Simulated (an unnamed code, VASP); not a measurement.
CoO in VASP and in the unnamed code

The input INCAR:

```
SYSTEM = CoO
ALGO = Normal ; EDIFF = 1E-6
ENCUT = 520 ; GGA = PE
ISIF = 2 ; ISMEAR = 0
ISPIN = 2 ; LASPH = .TRUE.
LCHARG = .TRUE. ; LDAU = .TRUE.
LDAUJ = 0 0 ; LDAUL = 2 -1
LDAUPRINT = 1 ; LDAUTYPE = 2
LDAUU = 3.32 0 ; LELF = .TRUE.
LMAXMIX = 4 ; LORBIT = 11
LREAL = .FALSE. ; LVHAR = .TRUE.
LWAVE = .FALSE. ; MAGMOM = 2.88 0.24
NBANDS = 18 ; NELM = 150
PREC = Accurate ; SIGMA = 0.02
```

File KPOINTS:

```
k-points
0
G
  12 12 12
  0 0 0
```

POSCAR

```
CoO
1.0
    1.5367472031      0.8872414114      2.4735053790
   -1.5367472031      0.8872414114      2.4735053790
    0.0000000000     -1.7744828228      2.4735053790
Co O
1 1
Direct
    0.0000000000      0.0000000000      0.0000000000
    0.5000000000      0.5000000000      0.5000000000
```

Input for the unnamed code:

```yaml
crystal:
  lattice:
    - [1.5367478305, 0.8872417736, 2.4735049815]
    - [-1.5367478305, 0.8872417736, 2.4735049815]
    - [0.0, -1.7744835472, 2.4735049815]
  atoms:
    - { symbol: Co, position: [0.0, 0.0, 0.0], spin: 2.88 }
    - { symbol: O, position: [0.5, 0.5, 0.5], spin: 0.24 }
basis:
  ecutwfc: 420
kpoints:
  mp_grid: { grid: [12, 12, 12] }
  band_path: { path: [VBM, CBM], npoints: 2 }
hamiltonian:
  xc: pbe
  hubbard: { sites: [{ species: Co, l: d, u_eff: 3.32 }] }
scf:
  occupations: { method: gaussian, width: 0.02 }
output:
  forces: true
  stress: true
  eigenvalues: true
  populations: true
magnetization:
  spin_polarized: true
checkpoint:
  read: start.run
  write: ck
  compress: false
  write_wavefunctions: false
  write_every: 100000
```

Alike in both runs: task single point; functional PBE; k mesh 12 × 12 × 12; occupations gaussian, width 0.02 eV; collinear spin; Hubbard terms Co d U = 3.32 eV.

```csv
,VASP,unnamed code
version,VASP 6.6.1,unnamed code
potentials or method,"VASP PAW PBE potentials, release 64 (Co, O)","scalar-relativistic, plane waves, PAW"
plane-wave cutoff (eV),520,420
valence electrons in the cell,15,23
```

VASP gave:

```
net moment per atom (μB)                                      : 1.50
size of the moment on the site where the two differ most (μB) : 2.73
```

Task: Estimate the unnamed code's values.

Result: net moment per atom (μB): 1.50; size of the moment on the site where the two differ most (μB): 2.62.

Site moments also hang on the region over which each program counts them. The programs project onto different local orbitals, so the same U acts differently, and such runs can settle in different states. VASP's potentials hold 15 valence electrons a cell and the unnamed code's 23, so a difference there can come from the potentials and not from the codes. The unnamed code's warnings: look outside group, minimisation memory short.

Time and hardware:

- unnamed code: 95 s of wall time on 1 thread of an Intel Xeon at 2.7 GHz, started by `dft run input.yaml --threads 1 --pin off --max-ram 2560MiB --backend cpu --events-out ev --progress --plain --runs-dir out`.

Each time is that of a single run on a host shared with other jobs, which can slow it. A run may also have computed things that aren't shown. The unnamed code was a development build. These times show the scale of the cost.
